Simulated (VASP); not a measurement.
Cs8Pb7Br24 (a cell with a defect), 39 atoms in the cell. The cell holds a defect, 39 atoms: a = 11.763 Å, b = 11.763 Å, c = 11.763 Å, α = 90.00°, β = 90.00°, γ = 90.00°. 

| Property | Result |
| --- | --- |
| Program | VASP 6.6.1 |
| Task | single point |
| Functional | PBEsol |
| Potentials or basis | VASP PAW PBE potentials, release 64 (Cs_sv, Pb_d, Br) |
| Cutoff | 400 eV |
| k mesh | 1 × 1 × 1, shifted |
| Occupations | fermi-dirac, width 0.05 eV |
| Spin | collinear spin |
| Fixed moment | 1 μB |
| Dipole correction | no |
| Charge | 1 |
| Further INCAR settings | LREAL = Auto; ALGO = Normal; EDIFF = 1e-06; NBANDS = 198; ISYM = -1; NELECT = 337.0 |

Potentials or basis: VASP PAW PBE potentials, release 64 (Cs_sv, Pb_d, Br).

Command:

```bash
$ cat potpaw_PBE.64/Cs_sv/POTCAR potpaw_PBE.64/Pb_d/POTCAR potpaw_PBE.64/Br/POTCAR > POTCAR
$ mpirun -np 1 vasp_std > vasp.out
```

Hardware: 1 thread of Intel(R) Xeon(R) Platinum 8488C (Sapphire Rapids), with other jobs on the host.

Problem. How long does it take, and how much memory?

Solution. It took 25 min on 1 thread of Intel(R) Xeon(R) Platinum 8488C (Sapphire Rapids), with other jobs on the host, peak memory 1.5 GiB. Counts: scf iterations 18, k points 1.
